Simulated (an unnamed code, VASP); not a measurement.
Two plane-wave programs on SnAs2Se

```
Sn As Se
1.0
     3.96998    0.00000    0.00000
    -1.98499    3.43811    0.00000
     0.00000    0.00000   13.63687
Sn As Se
2 4 2
Cartesian
  0.0000 2.2921 10.2277
  1.9850 1.1460 3.4092
  0.0000 2.2921 1.6761
  1.9850 1.1460 8.4945
  1.9850 1.1460 11.9608
  0.0000 2.2921 5.1424
  0.0000 0.0000 6.8184
  0.0000 0.0000 0.0000
```

Change from the starting cell: species swapped into the Cr2GaC type (P6_3/mmc, No. 194).

Alike in both runs: functional PBE; k mesh 12 × 12 × 4; occupations gaussian, width 0.1 eV; no spin polarisation.

The unnamed code relaxed the structure, and its values are those at the end. VASP's run is a single point on that final structure, the one shown.

|  | VASP | unnamed code |
| --- | --- | --- |
| version | VASP 6.6.1 | unnamed code |
| potentials or method | VASP PAW PBE potentials, release 64 (Sn_d, As, Se) | scalar-relativistic, plane waves, PAW |
| plane-wave cutoff (eV) | 520 | 420 |
| valence electrons in the cell | 60 | 120 |

|  | VASP | unnamed code | unnamed code less VASP |
| --- | --- | --- | --- |
| gap on the k mesh at the Fermi level (eV) | none | none | - |
| pressure (GPa) | 0.0 | 0.0 | -0.03 |

A gap of «none» marks a metal or a gap that the smearing closes. VASP's potentials hold 60 valence electrons a cell and the unnamed code's 120, so a difference there can come from the potentials and not from the codes.

Run times:

|  | unnamed code | VASP |
| --- | --- | --- |
| wall time | 58 s | not given |
| run on | 1 thread | 1 core |
| processor | AMD EPYC 9R45 (Zen 5) | virtual AMD Turin |
| launch command | `dft run input.yaml --threads 1 --pin off --max-ram 2560MiB --backend cpu --events-out ev --progress --plain --runs-dir out` | `mpirun -np 1 vasp_std > vasp.out` |

Each time is that of a single run on a host shared with other jobs, which can slow it. The unnamed code's time covers its whole relaxation, of 4 steps. The unnamed code was a development build.
